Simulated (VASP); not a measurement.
A run of VASP 6.6.1 is set up as follows.

The input INCAR:

```
PREC = Accurate
ENCUT = 600
EDIFF = 1E-6
ISMEAR = 0
SIGMA = 0.1
LREAL = F
LASPH = T
NELM = 200
ALGO = Normal
ISIF = 2
LWAVE = F
LCHARG = T
GGA = PE
LELF = T
LVHAR = T
NBANDS = 34
GGA_COMPAT = F
LMAXMIX = 6
```

KPOINTS

```
regular mesh
0
Gamma
  4 4 4
```

POSCAR

```
CsNdBr4
1.0
    0.0000000000      5.7661127731      5.7661127731
    5.7661127731      0.0000000000      5.7661127731
    5.7661127731      5.7661127731      0.0000000000
Cs Nd Br
1 1 4
Direct
    0.2500000000      0.2500000000      0.2500000000
    0.7500000000      0.7500000000      0.7500000000
    0.8865003583      0.8865003583      0.8865003583
    0.8865003583      0.8865003583      0.3404989250
    0.8865003583      0.3404989250      0.8865003583
    0.3404989250      0.8865003583      0.8865003583
```

Potentials or basis: VASP PAW PBE potentials, release 64 (Cs_sv, Nd, Br).

Run with:

```bash
$ cat potpaw_PBE.64/Cs_sv/POTCAR potpaw_PBE.64/Nd/POTCAR potpaw_PBE.64/Br/POTCAR > POTCAR
$ mpirun -np 1 vasp_std > vasp.out
```

**Question.** What does it give for the band gap on the k mesh?

**Answer.** Zero (an odd number of electrons rules out a gap without spin polarisation).

**Question.** Estimate the pressure.

**Answer.** 0.1 GPa.

Forces in eV/Å, atoms in the order of the input:
```
Cs   0.000  0.000  0.000
Nd   0.000  0.000  0.000
Br  -0.109 -0.109 -0.109
Br   0.109  0.109 -0.109
Br   0.109 -0.109  0.109
Br  -0.109  0.109  0.109
```

Caveat: spin-orbit coupling is left out, which moves the levels of the heavy elements; an odd number of electrons without spin polarisation forces a metal; a magnetic or distorted state may lie lower; the run has no spin polarisation; semilocal functionals describe open f shells poorly, which spoils levels, moments and volumes. Spin polarisation is off, so any magnetic state and its effect on volume and gap are missing.

Cost: the PBE single point behind this (6 atoms in its input) needed 2.7 min (wall time) on one MPI rank of Intel Xeon 6975P-C (Granite Rapids). The host was shared, so the time is rough.
